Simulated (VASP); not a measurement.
# Si3N4 (I-43d) in VASP: further runs, part 2 of 2

VASP 6.6.1. The steps go on from the part before.

### 3 Single point, PBEsol (8.45 Å³/atom)

This run uses another cell than the first one, of 8.45 Å³/atom.

The input, INCAR:

```
SYSTEM = Si3N4
PREC = Accurate
ENCUT = 520
EDIFF = 1E-7
ISMEAR = 0
SIGMA = 0.02
LREAL = .False.
LASPH = .True.
NELM = 100
ALGO = Normal
ISIF = 2
LWAVE = .False.
LCHARG = .True.
GGA = PS
LELF = .True.
LVHAR = .True.
NBANDS = 45
```

The input, KPOINTS:

```
Automatic mesh
0
Gamma
  6 6 6
  0 0 0
```

The input, POSCAR:

```
Si3N4
1.0
   -3.0928996896      3.0928996896      3.0928996896
    3.0928996896     -3.0928996896      3.0928996896
    3.0928996896      3.0928996896     -3.0928996896
Si N
6 8
Direct
    0.2500000000      0.1250000000      0.8750000000
    0.8750000000      0.2500000000      0.1250000000
    0.7500000000      0.3750000000      0.6250000000
    0.6250000000      0.7500000000      0.3750000000
    0.1250000000      0.8750000000      0.2500000000
    0.3750000000      0.6250000000      0.7500000000
    0.5434683755      0.5434683755      0.5434683755
    0.4565316245      0.5000000000      0.0000000000
    0.5000000000      0.0000000000      0.9565316245
    0.0000000000      0.4565316245      0.5000000000
    0.9565316245      0.5000000000      0.0000000000
    0.0434683755      0.0434683755      0.0434683755
    0.0000000000      0.9565316245      0.5000000000
    0.5000000000      0.0000000000      0.4565316245
```

Potentials or basis: VASP PAW PBE potentials, release 64 (Si, N).

The run is started by

```
$ cat potpaw_PBE.64/Si/POTCAR potpaw_PBE.64/N/POTCAR > POTCAR
$ mpirun -np 1 vasp_std > vasp.out
```

Wall time 54 s (1 thread of AMD EPYC 9R45 (Zen 5), shared host); peak memory 0.22 GiB.

The run converged. Its results:

```
Free energy            : -117.2897 eV
Pressure               : 40.7 GPa
Band gap on the k mesh : 3.94 eV (least direct gap 4.08 eV)
```

Levels at points of the mesh, in eV from the valence-band top:
```tsv
k point	band 30	band 31	band 32	band 33	band 34	band 35
(0.00, 0.00, 0.00)	-0.17	-0.17	0.00	4.08	4.08	5.38
(0.50, 0.00, 0.00)	-1.52	-0.07	-0.07	5.35	5.35	6.76
(0.50, 0.50, 0.50)	-2.43	-1.42	-1.42	5.86	5.86	5.86
```

Caveat: the cell stands under pressure; the PAW data sets were made with another functional, which shifts forces and pressure a little.

### 4 Single point, PBEsol (8.74 Å³/atom)

This run uses another cell than the first one, of 8.74 Å³/atom.

The input, INCAR:

```
SYSTEM = Si3N4
  PREC = Accurate
  ENCUT = 520
  EDIFF = 1E-6
  ISMEAR = 0
  SIGMA = 0.02
  LREAL = .FALSE.
  LASPH = .TRUE.
  NELM = 60
  ALGO = Normal
  ISIF = 2
  LWAVE = .FALSE.
  LCHARG = .TRUE.
  GGA = PS
  LELF = .TRUE.
  LVHAR = .TRUE.
  NBANDS = 45
```

The input, KPOINTS:

```
Automatic mesh
0
G
  6 6 6
  0 0 0
```

The input, POSCAR:

```
Si3N4
1.0
   -3.1276542805      3.1276542805      3.1276542805
    3.1276542805     -3.1276542805      3.1276542805
    3.1276542805      3.1276542805     -3.1276542805
Si N
6 8
Direct
    0.2500000000      0.1250000000      0.8750000000
    0.8750000000      0.2500000000      0.1250000000
    0.7500000000      0.3750000000      0.6250000000
    0.6250000000      0.7500000000      0.3750000000
    0.1250000000      0.8750000000      0.2500000000
    0.3750000000      0.6250000000      0.7500000000
    0.5500448044      0.5500448044      0.5500448044
    0.4499551956      0.5000000000      0.0000000000
    0.5000000000      0.0000000000      0.9499551956
    0.0000000000      0.4499551956      0.5000000000
    0.9499551956      0.5000000000      0.0000000000
    0.0500448044      0.0500448044      0.0500448044
    0.0000000000      0.9499551956      0.5000000000
    0.5000000000      0.0000000000      0.4499551956
```

Potentials or basis: VASP PAW PBE potentials, release 64 (Si, N).

The run is started by

```
$ cat potpaw_PBE.64/Si/POTCAR potpaw_PBE.64/N/POTCAR > POTCAR
$ mpirun -np 1 vasp_std > vasp.out
```

OUTCAR:

```text
SYSTEM = Si3N4
   PREC = Accurate
   ENCUT = 520
   EDIFF = 1E-6
   ISMEAR = 0
   LREAL = .FALSE.
   LASPH = .TRUE.
   NELM = 60
   ISIF = 2
   GGA = PS

 ion  position               nearest neighbor table
   1  0.250  0.125  0.875-   8 1.70   9 1.70  12 1.70  13 1.70   6 2.93   2 2.93   4 2.93   2 2.93
                             5 2.93   5 2.93   6 2.93   4 2.93
   2  0.875  0.250  0.125-   9 1.70  10 1.70  11 1.70  12 1.70   5 2.93   5 2.93   6 2.93   1 2.93
                             3 2.93   3 2.93   1 2.93   6 2.93
   3  0.750  0.375  0.625-   7 1.70  10 1.70  11 1.70  14 1.70   6 2.93   6 2.93   5 2.93   2 2.93
                             4 2.93   2 2.93   4 2.93   5 2.93
[... 989 lines left out ...]
      direct lattice vectors                 reciprocal lattice vectors
    -3.127654280  3.127654280  3.127654280     0.000000000  0.159864216  0.159864216
     3.127654280 -3.127654280  3.127654280     0.159864216  0.000000000  0.159864216
     3.127654280  3.127654280 -3.127654280     0.159864216  0.159864216  0.000000000

 POSITION                                       TOTAL-FORCE (eV/Angst)
 -----------------------------------------------------------------------------------
      2.34574      3.12765     -1.56383        -0.000000     -0.000000      0.000000
     -1.56383      2.34574      3.12765        -0.000000      0.000000      0.000000
      0.78191      3.12765      1.56383        -0.000000     -0.000000      0.000000
      1.56383      0.78191      3.12765        -0.000000      0.000000      0.000000
      3.12765     -1.56383      2.34574        -0.000000      0.000000      0.000000
      3.12765      1.56383      0.78191        -0.000000      0.000000      0.000000
      1.72035      1.72035      1.72035         0.000176      0.000176      0.000176
      0.15652     -0.15652      2.97113         0.000176     -0.000176     -0.000176
      1.40730      4.53496     -1.40730        -0.000176     -0.000176      0.000176
      2.97113      0.15652     -0.15652        -0.000176      0.000176     -0.000176
     -1.40730      1.40730      4.53496         0.000176     -0.000176     -0.000176
      0.15652      0.15652      0.15652         0.000176      0.000176      0.000176
      4.53496     -1.40730      1.40730        -0.000176      0.000176     -0.000176
     -0.15652      2.97113      0.15652        -0.000176     -0.000176      0.000176
 -----------------------------------------------------------------------------------
    total drift:                               -0.000001     -0.000001     -0.000002

  FREE ENERGIE OF THE ION-ELECTRON SYSTEM (eV)
  ---------------------------------------------------
  free  energy   TOTEN  =      -118.1679838173 eV

  energy  without entropy=     -118.1679838173  energy(sigma->0) =     -118.16798382
```

It took 51 s on 1 thread of AMD EPYC 9R45 (Zen 5), shared host; peak memory 0.22 GiB.

What came out:

```
Free energy            : -118.1680 eV
Pressure               : 28.9 GPa
Band gap on the k mesh : 4.03 eV (least direct gap 4.28 eV)
```

Caveat: the cell stands under pressure; the PAW data sets were made with another functional, which shifts forces and pressure a little.

### 5 Single point, PBEsol (9.03 Å³/atom)

This run uses another cell than the first one, of 9.03 Å³/atom.

The input, INCAR:

```
  PREC = Accurate
  ENCUT = 520
  EDIFF = 1E-6
  ISMEAR = 0
  SIGMA = 0.02
  LREAL = False
  LASPH = True
  NELM = 60
  ALGO = Normal
  ISIF = 2
  LWAVE = False
  LCHARG = False
  GGA = PS
  NBANDS = 45
```

The input, KPOINTS:

```
Automatic mesh
0
Gamma
  6 6 6
```

The input, POSCAR:

```
Si3N4
1.0
   -3.1616531863      3.1616531863      3.1616531863
    3.1616531863     -3.1616531863      3.1616531863
    3.1616531863      3.1616531863     -3.1616531863
Si N
6 8
Direct
    0.2500000000      0.1250000000      0.8750000000
    0.8750000000      0.2500000000      0.1250000000
    0.7500000000      0.3750000000      0.6250000000
    0.6250000000      0.7500000000      0.3750000000
    0.1250000000      0.8750000000      0.2500000000
    0.3750000000      0.6250000000      0.7500000000
    0.5548825153      0.5548825153      0.5548825153
    0.4451174847      0.5000000000      0.0000000000
    0.5000000000      0.0000000000      0.9451174847
    0.0000000000      0.4451174847      0.5000000000
    0.9451174847      0.5000000000      0.0000000000
    0.0548825153      0.0548825153      0.0548825153
    0.0000000000      0.9451174847      0.5000000000
    0.5000000000      0.0000000000      0.4451174847
```

The run is started by

```
$ cat potpaw_PBE.64/Si/POTCAR potpaw_PBE.64/N/POTCAR > POTCAR
$ mpirun -np 1 vasp_std > vasp.out
```

It took 59 s on 1 thread of AMD EPYC 9R45 (Zen 5), shared host; peak memory 0.24 GiB.

It converged, with:

| Property | Result |
| --- | --- |
| Free energy | -118.7616 eV |
| Pressure | 18.1 GPa |
| Band gap on the k mesh | 4.05 eV (least direct gap 4.28 eV) |

Levels at points of the mesh, in eV from the valence-band top:
| k point | band 30 | band 31 | band 32 | band 33 | band 34 | band 35 |
| --- | --- | --- | --- | --- | --- | --- |
| (0.00, 0.00, 0.00) | -0.14 | -0.14 | -0.02 | 4.38 | 4.38 | 5.01 |
| (0.50, 0.00, 0.00) | -1.38 | -0.01 | -0.01 | 5.11 | 5.11 | 6.38 |
| (0.50, 0.50, 0.50) | -2.13 | -1.29 | -1.29 | 5.58 | 5.58 | 5.58 |

Caveat: the cell stands under pressure; the PAW data sets were made with another functional, which shifts forces and pressure a little.

### 6 Overview

| task | cell | gap on the mesh (eV) | pressure (GPa) |
| --- | --- | --- | --- |
| relaxation of the atoms | atoms relaxed from a = 5.771 Å, angles 109.5°, 14 atoms, atomic positions A | 3.57 | -20.7 |
| single point | a = 5.357 Å, angles 109.5°, 14 atoms, atomic positions B | 3.94 | 40.7 |
| single point | a = 5.417 Å, angles 109.5°, 14 atoms, atomic positions C | 4.03 | 28.9 |
| single point | a = 5.476 Å, angles 109.5°, 14 atoms, atomic positions D | 4.05 | 18.1 |

Alike in all rows: level PBEsol; potentials or basis VASP PAW PBE potentials, release 64 (Si, N); no spin polarisation; k mesh 6 × 6 × 6; cutoff (eV) 520; smearing gaussian 0.02 eV.

Caveats: the PAW data sets were made with another functional, which shifts forces and pressure a little; the cell stands under pressure (at least some runs).

Total energies depend on the potentials used, so only differences within one code and one set of settings carry meaning.
